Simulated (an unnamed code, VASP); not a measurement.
**One calculation of Y2C, two programs**

INCAR

```
  ALGO = Normal
  EDIFF = 1E-7
  ENCUT = 520
  ISIF = 2
  ISMEAR = -1
  LASPH = True
  LCHARG = True
  LELF = True
  LREAL = False
  LVHAR = True
  LWAVE = False
  NBANDS = 20
  NELM = 80
  PREC = Accurate
  SIGMA = 0.05
```

File KPOINTS:

```
k-points
0
Gamma
  10 10 10
```

The input POSCAR:

```
Y2C
1.0
    1.8124150000      1.0463982881      5.9880000000
   -1.8124150000      1.0463982881      5.9880000000
    0.0000000000     -2.0927965763      5.9880000000
Y C
2 1
Direct
    0.2347163000      0.2347163000      0.3247163000
    0.7420700000      0.7420700000      0.7420700000
    0.0232137000      0.0232137000     -0.0667863000
```

Input for the unnamed code:

```yaml
crystal:
  lattice:
    - [1.812415, 1.0463982881, 5.988]
    - [-1.812415, 1.0463982881, 5.988]
    - [0.0, -2.0927965763, 5.988]
  atoms:
    - { symbol: "Y", position: [0.2347163, 0.2347163, 0.3247163] }
    - { symbol: "Y", position: [0.74207, 0.74207, 0.74207] }
    - { symbol: C, position: [0.0232137, 0.0232137, -0.0667863] }
kpoints:
  mp_grid: { grid: [10, 10, 10] }
scf:
  occupations: { method: fermi_dirac, width: 0.05 }
hamiltonian:
  xc: lda
  pseudopotentials: { kind: all_electron, lapw: { basis_error: 0.001 } }
output:
  forces: true
  stress: true
  eigenvalues: true
  populations: true
```

Change from the starting cell: shortest bond scaled by 0.82, LAPW.

Alike in both runs: task single point; functional LDA; k mesh 10 × 10 × 10; occupations fermi-dirac, width 0.05 eV; no spin polarisation.

```csv
,VASP,unnamed code
version,VASP 6.6.1,unnamed code
potentials or method,"VASP PAW LDA potentials, release 64 (Y_sv, C), cutoff 520 eV","all-electron LAPW, scalar-relativistic"
```

```tsv
	VASP	unnamed code	unnamed code less VASP
pressure (GPa)	1.2	1.2	-0.01
traceless stress, the component that is largest in VASP (GPa)	-9.19	-9.15	+0.030
rms of the force components (eV/Å)	1.973	1.963	-0.0102
```

LDA's correlation is that of Perdew and Zunger in VASP and of Perdew and Wang (1992) in the unnamed code. Atom by atom the forces differ by 0.011 eV/Å (rms over components). The unnamed code ran all-electron here, and VASP with PAW potentials.

How long it took:

- unnamed code: 5.2 min of wall time on 1 thread of an Arm Neoverse V2, started by `dft run input.yaml --threads 1 --pin off --max-ram 3072MiB --backend cpu --events-out ev --progress --plain --runs-dir out`.

Each run was timed once on a host shared with other jobs, which can slow it. A time includes anything else that the run computed. The unnamed code was a development build.
